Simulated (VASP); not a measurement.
# Ga2O3 (R-3c) in VASP: a series of runs

Runs on Ga2O3. Level: PBE. Tasks: single point.

All numbers are computed with VASP 6.6.1; they aren't measurements. Logs are shortened: lines on timing, memory, paths and dates and some standing lists are left out, and cuts for length are marked.

### Step 1. The cell of the first run

It takes space group R-3c (No. 167, trigonal). Conventional cell: a = 5.000 Å, b = 5.000 Å, c = 13.470 Å, α = 90.00°, β = 90.00°, γ = 120.00°. Within 2.6 Å of Ga (site symmetry 3) lie 6 O at 1.93 to 2.08 Å. Within 2.9 Å of O (site symmetry 2) lie 4 Ga at 1.93 to 2.08 Å and 8 O at 2.64 to 2.84 Å.

### Step 2. Single point, PBE

Input file INCAR:

```
SYSTEM = Ga2O3
ALGO = Normal ; EDIFF = 1E-6
ENCUT = 600 ; GGA = PE
GGA_COMPAT = .False. ; ISIF = 2
ISMEAR = 0 ; LASPH = .True.
LCHARG = .False. ; LREAL = .False.
LWAVE = .False. ; NBANDS = 55
NELM = 120 ; PREC = Accurate
SIGMA = 0.1
```

Input file KPOINTS:

```
k-points
0
Gamma
  6 6 6
  0 0 0
```

Input file POSCAR:

```
Ga2O3
1.0
    2.5000000000      1.4433757000      4.4900000000
   -2.5000000000      1.4433757000      4.4900000000
    0.0000000000     -2.8867513000      4.4900000000
Ga O
4 6
Direct
    0.3550000000      0.3550000000      0.3550000000
    0.1450000000      0.1450000000      0.1450000000
    0.6450000000      0.6450000000      0.6450000000
    0.8550000000      0.8550000000      0.8550000000
    0.5550000000      0.9450000000      0.2500000000
    0.2500000000      0.5550000000      0.9450000000
    0.9450000000      0.2500000000      0.5550000000
    0.4450000000      0.0550000000      0.7500000000
    0.7500000000      0.4450000000      0.0550000000
    0.0550000000      0.7500000000      0.4450000000
```

Potentials or basis: VASP PAW PBE potentials, release 64 (Ga_d, O).

The run is started by

```
$ cat potpaw_PBE.64/Ga_d/POTCAR potpaw_PBE.64/O/POTCAR > POTCAR
$ mpirun -np 1 vasp_std > vasp.out
```

OUTCAR:

```text
SYSTEM = Ga2O3
   EDIFF = 1E-6
   ENCUT = 600
   GGA = PE
   ISIF = 2
   ISMEAR = 0
   LASPH = .True.
   LREAL = .False.
   NELM = 120
   PREC = Accurate

 ion  position               nearest neighbor table
   1  0.355  0.355  0.355-   8 1.93   9 1.93  10 1.93   6 2.08   5 2.08   7 2.08   2 2.83
   2  0.145  0.145  0.145-   8 1.93  10 1.93   9 1.93   7 2.08   5 2.08   6 2.08   1 2.83
   3  0.645  0.645  0.645-   5 1.93   6 1.93   7 1.93   9 2.08   8 2.08  10 2.08   4 2.83
   4  0.855  0.855  0.855-   5 1.93   7 1.93   6 1.93  10 2.08   8 2.08   9 2.08   3 2.83
   5  0.555  0.945  0.250-   3 1.93   4 1.93   1 2.08   2 2.08
   6  0.250  0.555  0.945-   3 1.93   4 1.93   1 2.08   2 2.08
   7  0.945  0.250  0.555-   4 1.93   3 1.93   2 2.08   1 2.08
   8  0.445  0.055  0.750-   1 1.93   2 1.93   3 2.08   4 2.08
   9  0.750  0.445  0.055-   1 1.93   2 1.93   3 2.08   4 2.08
  10  0.055  0.750  0.445-   2 1.93   1 1.93   4 2.08   3 2.08

  LATTYP: Found a trigonal (rhomboedric) cell.
 ALAT       =     5.3379240732
 COS(alpha) =     0.5613024302

  Lattice vectors:

 A1 = (   2.5000000000,   1.4433757000,   4.4900000000)
 A2 = (  -2.5000000000,   1.4433757000,   4.4900000000)
 A3 = (   0.0000000000,  -2.8867513000,   4.4900000000)

Analysis of symmetry for initial positions (statically):
=====================================================================
 Subroutine PRICEL returns:
 Original cell was already a primitive cell.

 Routine SETGRP: Setting up the symmetry group for a
 trigonal (rhombohedral) supercell.

 Subroutine GETGRP returns: Found 12 space group operations
 (whereof  6 operations were pure point group operations)
 out of a pool of 12 trial point group operations.

The static configuration has the point symmetry S_6 .
 The point group associated with its full space group is D_3d.

Analysis of symmetry for dynamics (positions and initial velocities):
=====================================================================
 Subroutine PRICEL returns:
 Original cell was already a primitive cell.

 Routine SETGRP: Setting up the symmetry group for a
 trigonal (rhombohedral) supercell.

 Subroutine GETGRP returns: Found 12 space group operations
 (whereof  6 operations were pure point group operations)
 out of a pool of 12 trial point group operations.

The dynamic configuration has the point symmetry S_6 .
 The point group associated with its full space group is D_3d.

 Subroutine INISYM returns: Found 12 space group operations
 (whereof  6 operations are pure point group operations),
 and found     1 'primitive' translations

----------------------------------------------------------------------------------------

                                     Primitive cell

  volume of cell :      97.2114

  direct lattice vectors                    reciprocal lattice vectors
     2.500000000  1.443375700  4.490000000     0.200000000  0.115470054  0.074239049
    -2.500000000  1.443375700  4.490000000    -0.200000000  0.115470054  0.074239049
     0.000000000 -2.886751300  4.490000000     0.000000000 -0.230940109  0.074239051

  length of vectors
     5.337924073  5.337924073  5.337924041     0.242579409  0.242579409  0.242579411

  position of ions in fractional coordinates (direct lattice)
     0.355000000  0.355000000  0.355000000
     0.145000000  0.145000000  0.145000000
     0.645000000  0.645000000  0.645000000
     0.855000000  0.855000000  0.855000000
     0.555000000  0.945000000  0.250000000
     0.250000000  0.555000000  0.945000000
     0.945000000  0.250000000  0.555000000
     0.445000000  0.055000000  0.750000000
     0.750000000  0.445000000  0.055000000
     0.055000000  0.750000000  0.445000000

  ion indices of the primitive-cell ions
   primitive index   ion index
                 1           1
                 2           2
                 3           3
                 4           4
                 5           5
                 6           6
                 7           7
                 8           8
                 9           9
                10          10

----------------------------------------------------------------------------------------

 KPOINTS: k-points

Automatic generation of k-mesh.
 Grid dimensions read from file:
 generate k-points for:    6    6    6

 Generating k-lattice:

  Cartesian coordinates                     Fractional coordinates (reciprocal lattice)
     0.033333333  0.019245009  0.012373175     0.166666667  0.000000000 -0.000000000
    -0.033333333  0.019245009  0.012373175     0.000000000  0.166666667 -0.000000000
     0.000000000 -0.038490018  0.012373175    -0.000000000 -0.000000000  0.166666667

  Length of vectors
     0.040429902  0.040429902  0.040429902

  Shift w.r.t. Gamma in fractional coordinates (k-lattice)
     0.000000000  0.000000000  0.000000000

 Subroutine IBZKPT returns following result:
 ===========================================

 Found     32 irreducible k-points:

 Following reciprocal coordinates:
            Coordinates               Weight
  0.000000  0.000000  0.000000      1.000000
  0.166667 -0.000000  0.000000      6.000000
  0.333333  0.000000  0.000000      6.000000
  0.500000  0.000000  0.000000      3.000000
  0.166667  0.166667  0.000000      6.000000
  0.333333  0.166667  0.000000     12.000000
[... 16 lines left out ...]
  0.500000  0.500000  0.166667      6.000000
 -0.333333  0.500000  0.166667     12.000000
 [... further k-points ...]
   k-points           NKPTS =     32   k-points in BZ     NKDIM =     32   number of bands    NBANDS=     55
   number of dos      NEDOS =    301   number of ions     NIONS =     10
   total plane-waves  NPLWV = 110592
   dimension x,y,z NGX =    48 NGY =   48 NGZ =   48
   dimension x,y,z NGXF=    96 NGYF=   96 NGZF=   96
   ions per type =               4   6
   NGX,Y,Z   is equivalent  to a cutoff of  14.95, 14.95, 14.95 a.u.
   NGXF,Y,Z  is equivalent  to a cutoff of  29.90, 29.90, 29.90 a.u.
 SYSTEM =  Ga2O3
   PREC   = accura    normal or accurate (medium, high low for compatibility)
   ISTART =      0    job   : 0-new  1-cont  2-samecut
   ICHARG =      2    charge: 1-file 2-atom 10-const
   ISPIN  =      1    spin polarized calculation?
   LNONCOLLINEAR =      F non collinear calculations
   LSORBIT =      F    spin-orbit coupling
   LASPH  =      T    aspherical Exc in radial PAW
   ENCUT  =  600.0 eV  44.10 Ry    6.64 a.u.  10.66 10.66 10.66*2*pi/ulx,y,z
   NELM   =    120;   NELMIN=  2; NELMDL= -5     # of ELM steps
   EDIFF  = 0.1E-05   stopping-criterion for ELM
   LREAL  =      F    real-space projection
   EDIFFG = 0.1E-04   stopping-criterion for IOM
   NSW    =      0    number of steps for IOM
   IBRION =     -1    ionic relax: 0-MD 1-quasi-New 2-CG
   NFREE  =      0    steps in history (QN), initial steepest desc. (CG)
   ISIF   =      2    stress and relaxation
   ISYM   =      2    0-nonsym 1-usesym 2-fastsym
   POTIM  = 0.5000    time-step for ionic-motion
   TEBEG  =    0.0;   TEEND  =   0.0 temperature during run
   PSTRESS=    0.0 pullay stress
   NELECT =      88.0000    total number of electrons
   NUPDOWN=      -1.0000    fix difference up-down
   EMIN   =  10.00;   EMAX   =-10.00  energy-range for DOS
   EFERMI =   0.00;   METHOD = LEGACY
   ISMEAR =     0;   SIGMA  =   0.10  broadening in eV -4-tet -1-fermi 0-gaus
   EFERMI_NEDOS =   21; number of points for ismear=-14 and -15
   IALGO  =     38    algorithm
   IMIX   =      4    mixing-type and parameters
     AMIX     =   0.40;   BMIX     =  1.00
     AMIX_MAG =   1.60;   BMIX_MAG =  1.00
  volume/ion in A,a.u.               =       9.72        65.60
  Fermi-wavevector in a.u.,A,eV,Ry     =   1.583665  2.992693 34.123353  2.507996
  Thomas-Fermi vector in A             =   2.683401
   LORBIT       =      0    0 simple, 1 ext, 2 COOP (PROOUT), +10 PAW based schemes
   GGA     = PE    functional components
   LHFCALC =     F    Hartree Fock is set to
   AEXX    =    0.0000 exact exchange contribution
   IVDW    =     0    specifies the selected vdW correction
   LEPSILON=     F    determine dielectric tensor
   LRPA    =     F    only Hartree local field effects (RPA)
 non-spin polarized calculation
 Gauss-broadening in eV      SIGMA  =   0.10
  energy-cutoff  :      600.00
  volume of cell :       97.21
 maximum number of plane-waves:      3266
 NGX is ok and might be reduce to    48
   NGX = 21   NGY = 21   NGZ = 21

 number of electron      88.0000005 magnetization

 Free energy of the ion-electron system (eV)
  ---------------------------------------------------
  ext. energy  EPLUGINS =         0.00000000
  ---------------------------------------------------
  free energy    TOTEN  =       -59.30157966 eV

  energy without entropy =      -59.30157966  energy(sigma->0) =      -59.30157966

 E-fermi :   4.8821     XC(G=0): -12.1531

 val. band max:        4.4572358981   @ k =  -0.1667   0.1667   0.0000
 cond. band min:       7.2178936137   @ k =   0.0000   0.0000   0.0000
 fundamental gap:      2.7606577156
 Fermi energy:         4.8820918130

 k-point     1 :       0.0000    0.0000    0.0000
  band No.  band energies     occupation
      1     -14.4884      2.00000
      2     -12.5149      2.00000
      3     -12.5149      2.00000
      4     -12.4720      2.00000
      5     -12.4597      2.00000
      6     -12.4597      2.00000
[... 47 lines left out ...]
     54      15.6403      0.00000
     55      16.8121      0.00000

 k-point     2 :       0.1667   -0.0000    0.0000
  band No.  band energies     occupation
      1     -14.3635      2.00000
      2     -12.6336      2.00000
      3     -12.5253      2.00000
      4     -12.5211      2.00000
      5     -12.4716      2.00000
      6     -12.4476      2.00000
[... 47 lines left out ...]
     54      16.2531      0.00000
     55      16.6165      0.00000

 k-point     3 :       0.3333    0.0000    0.0000
  band No.  band energies     occupation
      1     -14.0137      2.00000
      2     -13.0072      2.00000
      3     -12.5595      2.00000
      4     -12.5473      2.00000
      5     -12.4824      2.00000
      6     -12.4632      2.00000
[... 1152 lines left out ...]
 k-point    23 :       0.5000    0.5000    0.1667
  band No.  band energies     occupation
      1     -13.6514      2.00000
      2     -13.0811      2.00000
      3     -12.7929      2.00000
      4     -12.6140      2.00000
      5     -12.5493      2.00000
      6     -12.4743      2.00000
[... 47 lines left out ...]
     54      16.6862      0.00000
     55      16.7468      0.00000

 k-point    24 :      -0.3333    0.5000    0.1667
  band No.  band energies     occupation
      1     -13.4585      2.00000
      2     -13.1496      2.00000
      3     -12.8626      2.00000
      4     -12.7362      2.00000
      5     -12.5028      2.00000
      6     -12.4633      2.00000
[... 47 lines left out ...]
     54      16.5211      0.00000
     55      16.7811      0.00000

 [... further k-points ...]

------------------------ aborting loop because EDIFF is reached ----------------------------------------

  FORCE on cell =-STRESS in cart. coord.  units (eV):
  Direction    XX          YY          ZZ          XY          YZ          ZX
  --------------------------------------------------------------------------------------
  -------------------------------------------------------------------------------------
  Total        5.0469741      5.0469740      4.7827914      0.0000000      0.0000000      0.0000000
  in kB       83.1811034     83.1811027     78.8270081      0.0000000      0.0000006      0.0000000
  external PRESSURE =      81.7297381 kB  Pullay stress =       0.0000000 kB

 VOLUME and BASIS-vectors are now :
 -----------------------------------------------------------------------------
  energy-cutoff  :      600.00
  volume of cell :       97.21
      direct lattice vectors                 reciprocal lattice vectors
     2.500000000  1.443375700  4.490000000     0.200000000  0.115470054  0.074239049
    -2.500000000  1.443375700  4.490000000    -0.200000000  0.115470054  0.074239049
     0.000000000 -2.886751300  4.490000000     0.000000000 -0.230940109  0.074239051

 POSITION                                       TOTAL-FORCE (eV/Angst)
 -----------------------------------------------------------------------------------
      0.00000      0.00000      4.78185        -0.000000      0.000000      0.110170
      0.00000      0.00000      1.95315        -0.000000     -0.000000     -0.110170
      0.00000      0.00000      8.68815        -0.000000     -0.000000     -0.110170
      0.00000      0.00000     11.51685        -0.000000      0.000000      0.110170
     -0.97500      1.44338      7.85750        -0.122371     -0.000000     -0.000000
     -0.76250     -1.56606      7.85750         0.061186     -0.105976     -0.000000
      1.73750      0.12269      7.85750         0.061186      0.105976     -0.000000
      0.97500     -1.44338      5.61250         0.122371     -0.000000     -0.000000
      0.76250      1.56606      5.61250        -0.061186      0.105976     -0.000000
     -1.73750     -0.12269      5.61250        -0.061186     -0.105976     -0.000000
 -----------------------------------------------------------------------------------
    total drift:                               -0.000000     -0.000000      0.000000

  FREE ENERGIE OF THE ION-ELECTRON SYSTEM (eV)
  ---------------------------------------------------
  free  energy   TOTEN  =       -59.3015796577 eV

  energy  without entropy=      -59.3015796576  energy(sigma->0) =      -59.30157966
```

Run time: 9.1 min. Hardware: 1 thread of Oxide Virtual Turin-like, shared host; peak memory 0.37 GiB.

Results:

```yaml
Free_energy: -59.3016 eV
Pressure: 8.2 GPa
Largest_force: 0.122 eV/Å
Band_gap_on_the_k_mesh: 2.76 eV (least direct gap 3.01 eV)
```

Forces in eV/Å, atoms in the order of the input:
```
Ga   0.000  0.000  0.110
Ga   0.000  0.000 -0.110
Ga   0.000  0.000 -0.110
Ga   0.000  0.000  0.110
O   -0.122  0.000  0.000
O    0.061 -0.106  0.000
O    0.061  0.106  0.000
O    0.122  0.000  0.000
O   -0.061  0.106  0.000
O   -0.061 -0.106  0.000
```

Stress tensor (GPa, compression positive):
```
8.32 0.00 0.00
0.00 8.32 0.00
0.00 0.00 7.88
```

Caveat: the cell stands under pressure. A k mesh can miss the band edges.

[end of part 1 of 2]
